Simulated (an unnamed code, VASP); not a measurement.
## Two plane-wave programs on Zn2Sb

```
CELL_PARAMETERS angstrom
4.08007 0.00000 0.00000
0.00000 4.08007 0.00000
0.00000 0.00000 6.22538
ATOMIC_POSITIONS crystal
Zn 0.00000 0.00000 0.00000
Zn 0.50000 0.50000 0.00000
Zn 0.00000 0.50000 0.27000
Zn 0.50000 0.00000 0.73000
Sb 0.00000 0.50000 0.70000
Sb 0.50000 0.00000 0.30000
```

Alike in both runs: task relaxation of cell and atoms; functional PBE; k mesh 4 × 4 × 4; occupations gaussian, width 0.1 eV; no spin polarisation.

```csv
,VASP,unnamed code
version,VASP 6.6.1,unnamed code
potentials or method,"VASP PAW PBE potentials, release 64 (Zn, Sb), cutoff 600 eV","scalar-relativistic, plane waves, PAW"
valence electrons in the cell,58,78
```

The unnamed code gave:

```
gap on the k mesh at the Fermi level, each at its own relaxed structure (eV) : none
relaxed volume (Å³/atom)                                                     : 21.43
relaxed cell length with the largest relative difference (Å)                 : 6.073
```

Task: Estimate VASP's values.

Result: gap on the k mesh at the Fermi level, each at its own relaxed structure (eV): none; relaxed volume (Å³/atom): 21.46; relaxed cell length with the largest relative difference (Å): 6.092.

A gap of «none» marks a metal or a gap that the smearing closes. VASP's potentials hold 58 valence electrons a cell and the unnamed code's 78, so a difference there can come from the potentials and not from the codes.

The k mesh is coarse, so the values compare programs but aren't converged. Neither program's run includes spin-orbit coupling. Noted on VASP's run: the volume moved by over 15 %.

Run times:

- unnamed code: 50 s of wall time on 1 thread of an Intel Xeon 6975P-C (Granite Rapids), started by `dft run input.yaml --threads 1 --pin off --max-ram 2560MiB --backend cpu --events-out ev --progress --plain --runs-dir out`.

Each time is that of a single run on a host shared with other jobs, which can slow it. The unnamed code's time covers its whole relaxation, of 11 steps. The unnamed code was a development build.
